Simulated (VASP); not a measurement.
Write the native input for VASP 6.6.1 that does the following.

```
Task                   : single point
Functional             : PBE
Potentials or basis    : VASP PAW PBE potentials, release 64 (Sn_d, Se)
Cutoff                 : 520 eV
k mesh                 : 12 × 12 × 1
Occupations            : fermi-dirac, width 0.02 eV
Spin                   : no spin polarisation
Dipole correction      : yes
Further INCAR settings : ALGO = Normal; EDIFF = 1e-06; NBANDS = 20
```

The structure of SnSe2 lies in POSCAR:

```
SnSe2
1.0
    3.8735452534      0.0000000000      0.0000000000
   -1.9367726267      3.3545885921      0.0000000000
    0.0000000000      0.0000000000     30.0650267632
Sn Se
1 2
Direct
    0.0000000000      0.0000000000      0.2993511388
    0.3333333333      0.6666666667      0.3512948420
    0.6666666667      0.3333333333      0.2474074356
```

This cell differs from its parent crystal: strain +1.0%.

These files were run (other wordings do the same):

INCAR

```
SYSTEM = SnSe2
PREC = Accurate ; ENCUT = 520
EDIFF = 1E-6 ; ISMEAR = -1
SIGMA = 0.02 ; LREAL = .False.
LASPH = .True. ; NELM = 100
ALGO = Normal ; ISIF = 2
LWAVE = .False. ; LCHARG = .True.
LDIPOL = .True. ; IDIPOL = 3
DIPOL = 0.5 0.5 0.299 ; GGA = PE
LELF = .True. ; LVHAR = .True.
LVACPOTAV = .True. ; NBANDS = 20
```

KPOINTS

```
Automatic mesh
0
Gamma
  12 12 1
  0 0 0
```

Potentials or basis: VASP PAW PBE potentials, release 64 (Sn_d, Se).

Command:

```bash
$ cat potpaw_PBE.64/Sn_d/POTCAR potpaw_PBE.64/Se/POTCAR > POTCAR
$ mpirun -np 1 vasp_std > vasp.out
```

Results of the run:

- Largest force: 0.306 eV/Å
- Band gap on the k mesh: 0.88 eV (least direct gap 1.16 eV)

Caveat: the cell differs from its parent crystal (strain +1.0%); spin-orbit coupling is left out, which moves the levels of the heavy elements.

Run time: 4.9 min on 1 thread of Intel(R) Xeon(R) Platinum 8259CL CPU @ 2.50GHz (Skylake/Cascade Lake) (shared host), peak memory 0.55 GiB.
